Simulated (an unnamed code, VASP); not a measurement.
# Two plane-wave programs on C

INCAR

```
PREC = Accurate ; ENCUT = 600
EDIFF = 1E-6 ; ISMEAR = -1
SIGMA = 0.1 ; LREAL = False
LASPH = True ; NELM = 120
ALGO = Normal ; ISIF = 2
LWAVE = False ; LCHARG = True
GGA = PS ; LELF = True
LVHAR = True ; NBANDS = 16
GGA_COMPAT = False
```

The input KPOINTS:

```
Automatic mesh
0
Gamma
  16 16 5
```

The input POSCAR:

```
C
1.0
    1.2341882400     -2.1376973100      0.0000000000
    1.2341882400      2.1376973100      0.0000000000
    0.0000000000      0.0000000000      7.1020697507
C
4
Direct
    0.0833790000      0.9166210000      0.7531380000
    0.5833790000      0.4166210000      0.2468620000
    0.9166210000      0.0833790000      0.2468620000
    0.4166210000      0.5833790000      0.7531380000
```

Input for the unnamed code:

```yaml
crystal:
  lattice:
    - [1.23418824, -2.1376973099999996, 0.0]
    - [1.23418824, 2.1376973099999996, 0.0]
    - [0.0, 0.0, 7.102069750748745]
  atoms:
    - { symbol: C, position: [0.083379, 0.916621, 0.753138] }
    - { symbol: C, position: [0.583379, 0.416621, 0.246862] }
    - { symbol: C, position: [0.916621, 0.083379, 0.246862] }
    - { symbol: C, position: [0.416621, 0.583379, 0.753138] }
basis:
  ecutwfc: 420.0
kpoints:
  mp_grid:
    grid: [16, 16, 5]
hamiltonian:
  xc: pbesol
scf:
  occupations:
    method: fermi_dirac
output:
  stress: true
```

Alike in both runs: task single point; functional PBEsol; k mesh 16 × 16 × 5; no spin polarisation.

|  | VASP | unnamed code |
| --- | --- | --- |
| version | VASP 6.6.1 | unnamed code |
| potentials or method | VASP PAW PBE potentials, release 64 (C), cutoff 600 eV | plane waves, PAW |
| occupations | fermi-dirac, width 0.1 eV | fermi-dirac |
| valence electrons in the cell | 16 | 16 |

The unnamed code gave:

```
pressure (GPa)                                                : -2.9
traceless stress, the component that is largest in VASP (GPa) : 3.40
```

Problem. Which values does VASP return?

Solution. Pressure (GPa): -2.7; traceless stress, the component that is largest in VASP (GPa): 2.86.

VASP's potentials were made for PBE, not for PBEsol.
